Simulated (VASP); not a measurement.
# CaO (Fm-3m) in VASP: single point with PBE

Aim: the single point of CaO with PBE.

Everything below comes from runs of VASP 6.6.1. Logs are shortened: lines on timing, memory, paths and dates and some standing lists are left out, and cuts for length are marked.

**1. The cell of the first run**

It takes space group Fm-3m (No. 225, cubic). Conventional cell: a = 4.830 Å, b = 4.830 Å, c = 4.830 Å, α = 90.00°, β = 90.00°, γ = 90.00°. Ca (site symmetry m-3m) has 6 O at 2.42 Å within 3.2 Å. O (site symmetry m-3m) has 6 Ca at 2.42 Å within 3.2 Å.

**2. Single point, PBE**

INCAR

```
SYSTEM = CaO
  PREC = Accurate
  ENCUT = 520
  EDIFF = 1E-7
  ISMEAR = 0
  SIGMA = 0.02
  LREAL = .False.
  LASPH = .True.
  NELM = 60
  ALGO = Normal
  ISIF = 2
  LWAVE = .False.
  LCHARG = .False.
  GGA = PE
  NBANDS = 33
```

KPOINTS

```
Automatic mesh
0
Gamma
  9 9 4
  0 0 0
```

POSCAR

```
CaO
1.0
    3.4153993505     -0.0000002897      0.0000000000
   -1.7076994243      2.9578227464      0.0000000000
    0.0000000000      0.0000000000      8.3659619074
Ca O
3 3
Direct
    0.0000000000      0.0000000000      0.0000000000
    0.3333333333      0.6666666667      0.3333333333
    0.6666666667      0.3333333333      0.6666666667
    0.6666666667      0.3333333333      0.1666666667
    0.0000000000      0.0000000000      0.5000000000
    0.3333333333      0.6666666667      0.8333333333
```

Potentials or basis: VASP PAW PBE potentials, release 64 (Ca_sv, O).

Command:

```
cat potpaw_PBE.64/Ca_sv/POTCAR potpaw_PBE.64/O/POTCAR > POTCAR
mpirun -np 1 vasp_std > vasp.out
```

OUTCAR:

```text
SYSTEM = CaO
   PREC = Accurate
   ENCUT = 520
   EDIFF = 1E-7
   ISMEAR = 0
   LREAL = .False.
   LASPH = .True.
   NELM = 60
   ISIF = 2
   GGA = PE

 ion  position               nearest neighbor table
   1  0.000  0.000  0.000-   4 2.42   6 2.42   6 2.42   4 2.42   4 2.42   6 2.42
   2  0.333  0.667  0.333-   4 2.42   4 2.42   5 2.42   4 2.42   5 2.42   5 2.42
   3  0.667  0.333  0.667-   6 2.42   6 2.42   5 2.42   6 2.42   5 2.42   5 2.42
   4  0.667  0.333  0.167-   2 2.42   2 2.42   1 2.42   2 2.42   1 2.42   1 2.42
   5  0.000  0.000  0.500-   2 2.42   3 2.42   2 2.42   3 2.42   3 2.42   2 2.42
   6  0.333  0.667  0.833-   3 2.42   3 2.42   1 2.42   3 2.42   1 2.42   1 2.42

  LATTYP: Found a hexagonal cell.
 ALAT       =     3.4153993505
 C/A-ratio  =     2.4494827834

  Lattice vectors:

 A1 = (   3.4153993505,  -0.0000002897,   0.0000000000)
 A2 = (  -1.7076994243,   2.9578227464,   0.0000000000)
 A3 = (   0.0000000000,   0.0000000000,   8.3659619074)

Analysis of symmetry for initial positions (statically):
=====================================================================
 Subroutine PRICEL returns following result:

  LATTYP: Found a face centered cubic cell.
 ALAT       =     4.8300949331

  Lattice vectors:

 A1 = (   1.7076995914,  -0.9859410119,   2.7886539689)
 A2 = (   0.0000001671,   1.9718817345,   2.7886539689)
 A3 = (  -1.7076997586,  -0.9859407225,   2.7886539697)

   3 primitive cells build up your supercell.

 Routine SETGRP: Setting up the symmetry group for a
 hexagonal supercell.

 Subroutine GETGRP returns: Found 12 space group operations
 (whereof 12 operations were pure point group operations)
 out of a pool of 24 trial point group operations.

The static configuration has the point symmetry D_3d.

Analysis of symmetry for dynamics (positions and initial velocities):
=====================================================================
 Subroutine PRICEL returns following result:

  LATTYP: Found a face centered cubic cell.
 ALAT       =     4.8300949331

  Lattice vectors:

 A1 = (   1.7076995914,  -0.9859410119,   2.7886539689)
 A2 = (   0.0000001671,   1.9718817345,   2.7886539689)
 A3 = (  -1.7076997586,  -0.9859407225,   2.7886539697)

   3 primitive cells build up your supercell.

 Routine SETGRP: Setting up the symmetry group for a
 hexagonal supercell.

 Subroutine GETGRP returns: Found 12 space group operations
 (whereof 12 operations were pure point group operations)
 out of a pool of 24 trial point group operations.

The dynamic configuration has the point symmetry D_3d.

 Subroutine INISYM returns: Found 12 space group operations
 (whereof 12 operations are pure point group operations),
 and found     3 'primitive' translations

----------------------------------------------------------------------------------------

                                     Primitive cell

  volume of cell :      28.1714

  direct lattice vectors                    reciprocal lattice vectors
     1.707699591 -0.985941012  2.788653969     0.292791515 -0.169043293  0.119531981
     0.000000167  1.971881734  2.788653969     0.000000029  0.338086537  0.119531981
    -1.707699759 -0.985940723  2.788653970    -0.292791544 -0.169043244  0.119531981

  length of vectors
     3.415392881  3.415392881  3.415392882     0.358595038  0.358595037  0.358595037

  position of ions in fractional coordinates (direct lattice)
     0.000000000  0.000000000  0.000000000
     0.500000000  0.500000000  0.500000000

  ion indices of the primitive-cell ions
   primitive index   ion index
                 1           1
                 2           4

----------------------------------------------------------------------------------------

 KPOINTS: Automatic mesh

Automatic generation of k-mesh.
 Grid dimensions read from file:
 generate k-points for:    9    9    4

 Generating k-lattice:

  Cartesian coordinates                     Fractional coordinates (reciprocal lattice)
     0.032532394  0.018782583  0.000000000     0.111111111  0.000000000  0.000000000
     0.000000003  0.037565171  0.000000000     0.000000000  0.111111111  0.000000000
     0.000000000  0.000000000  0.029882995     0.000000000  0.000000000  0.250000000

  Length of vectors
     0.037565171  0.037565171  0.029882995

  Shift w.r.t. Gamma in fractional coordinates (k-lattice)
     0.000000000  0.000000000  0.000000000

 Subroutine IBZKPT returns following result:
 ===========================================

 Found     43 irreducible k-points:

 Following reciprocal coordinates:
            Coordinates               Weight
  0.000000  0.000000  0.000000      1.000000
  0.111111 -0.000000  0.000000      6.000000
  0.222222  0.000000  0.000000      6.000000
  0.333333 -0.000000  0.000000      6.000000
  0.444444  0.000000  0.000000      6.000000
  0.111111  0.111111  0.000000      6.000000
[... 16 lines left out ...]
  0.222222  0.111111  0.250000     12.000000
 -0.111111  0.333333  0.250000     12.000000
 [... further k-points ...]
   k-points           NKPTS =     43   k-points in BZ     NKDIM =     43   number of bands    NBANDS=     33
   number of dos      NEDOS =    301   number of ions     NIONS =      6
   total plane-waves  NPLWV =  50176
   dimension x,y,z NGX =    28 NGY =   28 NGZ =   64
   dimension x,y,z NGXF=    56 NGYF=   56 NGZF=  128
   ions per type =               3   3
   NGX,Y,Z   is equivalent  to a cutoff of  13.63, 13.63, 12.72 a.u.
   NGXF,Y,Z  is equivalent  to a cutoff of  27.26, 27.26, 25.44 a.u.
 SYSTEM =  CaO
   PREC   = accura    normal or accurate (medium, high low for compatibility)
   ISTART =      0    job   : 0-new  1-cont  2-samecut
   ICHARG =      2    charge: 1-file 2-atom 10-const
   ISPIN  =      1    spin polarized calculation?
   LNONCOLLINEAR =      F non collinear calculations
   LSORBIT =      F    spin-orbit coupling
   LASPH  =      T    aspherical Exc in radial PAW
   ENCUT  =  520.0 eV  38.22 Ry    6.18 a.u.   6.35  6.35 15.56*2*pi/ulx,y,z
   NELM   =     60;   NELMIN=  2; NELMDL= -5     # of ELM steps
   EDIFF  = 0.1E-06   stopping-criterion for ELM
   LREAL  =      F    real-space projection
   EDIFFG = 0.1E-05   stopping-criterion for IOM
   NSW    =      0    number of steps for IOM
   IBRION =     -1    ionic relax: 0-MD 1-quasi-New 2-CG
   NFREE  =      0    steps in history (QN), initial steepest desc. (CG)
   ISIF   =      2    stress and relaxation
   ISYM   =      2    0-nonsym 1-usesym 2-fastsym
   POTIM  = 0.5000    time-step for ionic-motion
   TEBEG  =    0.0;   TEEND  =   0.0 temperature during run
   PSTRESS=    0.0 pullay stress
   NELECT =      48.0000    total number of electrons
   NUPDOWN=      -1.0000    fix difference up-down
   EMIN   =  10.00;   EMAX   =-10.00  energy-range for DOS
   EFERMI =   0.00;   METHOD = LEGACY
   ISMEAR =     0;   SIGMA  =   0.02  broadening in eV -4-tet -1-fermi 0-gaus
   EFERMI_NEDOS =   21; number of points for ismear=-14 and -15
   IALGO  =     38    algorithm
   IMIX   =      4    mixing-type and parameters
     AMIX     =   0.40;   BMIX     =  1.00
     AMIX_MAG =   1.60;   BMIX_MAG =  1.00
  volume/ion in A,a.u.               =      14.09        95.05
  Fermi-wavevector in a.u.,A,eV,Ry     =   1.355747  2.561991 25.008198  1.838051
  Thomas-Fermi vector in A             =   2.482809
   LORBIT       =      0    0 simple, 1 ext, 2 COOP (PROOUT), +10 PAW based schemes
   GGA     = PE    functional components
   LHFCALC =     F    Hartree Fock is set to
   AEXX    =    0.0000 exact exchange contribution
   IVDW    =     0    specifies the selected vdW correction
   LEPSILON=     F    determine dielectric tensor
   LRPA    =     F    only Hartree local field effects (RPA)
 non-spin polarized calculation
 Gauss-broadening in eV      SIGMA  =   0.02
  energy-cutoff  :      520.00
  volume of cell :       84.51
 maximum number of plane-waves:      2301
 NGX is ok and might be reduce to    28

 number of electron      48.0000000 magnetization

 Free energy of the ion-electron system (eV)
  ---------------------------------------------------
  ext. energy  EPLUGINS =         0.00000000
  ---------------------------------------------------
  free energy    TOTEN  =       -38.41596477 eV

  energy without entropy =      -38.41596477  energy(sigma->0) =      -38.41596477

 E-fermi :   2.3524     XC(G=0): -10.4039

 val. band max:        2.2663351540   @ k =   0.0000   0.0000   0.0000
 cond. band min:       5.9707539933   @ k =   0.4444   0.0000   0.0000
 fundamental gap:      3.7044188393
 Fermi energy:         2.3524143450

 k-point     1 :       0.0000    0.0000    0.0000
  band No.  band energies     occupation
      1     -35.4305      2.00000
      2     -35.3585      2.00000
      3     -35.3585      2.00000
      4     -17.0383      2.00000
      5     -17.0383      2.00000
      6     -16.2440      2.00000
[... 25 lines left out ...]
     32       9.8794      0.00000
     33       9.9353      0.00000

 k-point     2 :       0.1111   -0.0000    0.0000
  band No.  band energies     occupation
      1     -35.4206      2.00000
      2     -35.3527      2.00000
      3     -35.3525      2.00000
      4     -17.0100      2.00000
      5     -17.0025      2.00000
      6     -16.3409      2.00000
[... 25 lines left out ...]
     32       9.6978      0.00000
     33       9.7860      0.00000
[... 754 lines left out ...]
     32      10.1796      0.00000
     33      10.3028      0.00000

 k-point    24 :      -0.1111    0.3333    0.2500
  band No.  band energies     occupation
      1     -35.3700      2.00000
      2     -35.3412      2.00000
      3     -35.3166      2.00000
      4     -16.9126      2.00000
      5     -16.8693      2.00000
      6     -16.8267      2.00000
[... 25 lines left out ...]
     32      10.0099      0.00000
     33      10.7294      0.00000

 [... further k-points ...]

------------------------ aborting loop because EDIFF is reached ----------------------------------------

  FORCE on cell =-STRESS in cart. coord.  units (eV):
  Direction    XX          YY          ZZ          XY          YZ          ZX
  --------------------------------------------------------------------------------------
  -------------------------------------------------------------------------------------
  Total        0.3166137      0.3166137      0.3167109      0.0000000     -0.0000000      0.0000000
  in kB        6.0022045      6.0022045      6.0040474      0.0000000     -0.0000000      0.0000000
  external PRESSURE =       6.0028188 kB  Pullay stress =       0.0000000 kB

 VOLUME and BASIS-vectors are now :
 -----------------------------------------------------------------------------
  energy-cutoff  :      520.00
  volume of cell :       84.51
      direct lattice vectors                 reciprocal lattice vectors
     3.415399350 -0.000000290  0.000000000     0.292791544  0.169043244  0.000000000
    -1.707699424  2.957822746  0.000000000     0.000000029  0.338086537  0.000000000
     0.000000000  0.000000000  8.365961907     0.000000000  0.000000000  0.119531981

 POSITION                                       TOTAL-FORCE (eV/Angst)
 -----------------------------------------------------------------------------------
      0.00000      0.00000      0.00000         0.000000     -0.000000      0.000000
      0.00000      1.97188      2.78865        -0.000000     -0.000000      0.000000
      1.70770      0.98594      5.57731        -0.000000     -0.000000     -0.000000
      1.70770      0.98594      1.39433         0.000000      0.000000     -0.000000
      0.00000      0.00000      4.18298        -0.000000      0.000000      0.000000
      0.00000      1.97188      6.97163         0.000000     -0.000000      0.000000
 -----------------------------------------------------------------------------------
    total drift:                               -0.000000      0.000000      0.000000

  FREE ENERGIE OF THE ION-ELECTRON SYSTEM (eV)
  ---------------------------------------------------
  free  energy   TOTEN  =       -38.4159647739 eV

  energy  without entropy=      -38.4159647739  energy(sigma->0) =      -38.41596477
```

Run time: 65 s. Hardware: 1 thread of Intel Xeon 6975P-C (Granite Rapids), shared host; peak memory 0.26 GiB.

What came out:

```
Free energy            : -38.4160 eV
Pressure               : 0.6 GPa
Band gap on the k mesh : 3.70 eV
```

Levels at points of the mesh, in eV from the valence-band top:
```tsv
k point	band 22	band 23	band 24	band 25	band 26	band 27
(0.00, 0.00, 0.00)	0.00	0.00	0.00	4.59	6.19	6.19
(0.00, 0.00, 0.50)	-0.34	-0.34	-0.34	5.70	5.70	6.16
```
